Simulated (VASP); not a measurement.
Sb: single point with PBE

Sb:

```
Sb
1.0
     2.15420    1.24373    3.75800
    -2.15420    1.24373    3.75800
     0.00000   -2.48746    3.75800
Sb
2
Direct
  0.23349 0.23349 0.23349
  0.76651 0.76651 0.76651
```

| Item | Value |
| --- | --- |
| Program | VASP 6.6.1 |
| Task | single point |
| Functional | PBE |
| Potentials or basis | VASP PAW PBE potentials, release 64 (Sb) |
| Cutoff | 500 eV |
| k mesh | 8 × 8 × 8 |
| Occupations | gaussian, width 0.15 eV |
| Spin | no spin polarisation |
| Dipole correction | no |
| Further INCAR settings | ALGO = Normal; EDIFF = 1e-06; NBANDS = 12 |

* Pressure: 2.8 GPa
* Largest force: 0.204 eV/Å
* Band gap on the k mesh: zero (bands 5 and 6 overlap by 0.30 eV)

Forces in eV/Å, atoms in the order of the input:
```
Sb   0.000  0.000  0.204
Sb   0.000  0.000 -0.204
```

Stress tensor (GPa, compression positive):
```
2.96 0.00 0.00
0.00 2.96 0.00
0.00 0.00 2.38
```

Levels at points of the mesh, in eV from the Fermi level:
```
           k point  band 3  band 4  band 5  band 6  band 7  band 8
(0.00, 0.00, 0.00)   -2.15   -1.89   -1.89    1.98    2.61    2.61
(0.50, 0.00, 0.00)   -2.03   -1.91   -0.37   -0.29    0.11    0.42
(0.50, 0.50, 0.00)   -5.51   -3.84   -3.75    1.44    4.86    5.44
(0.50, 0.50, 0.50)   -1.41   -1.41   -0.57    0.05    0.05    1.06
```

It took 34 s on 1 thread of Intel(R) Xeon(R) Processor (Emerald Rapids), on a shared host, peak memory 0.22 GiB.

Caveat: spin-orbit coupling is left out, which moves the levels of the heavy elements.
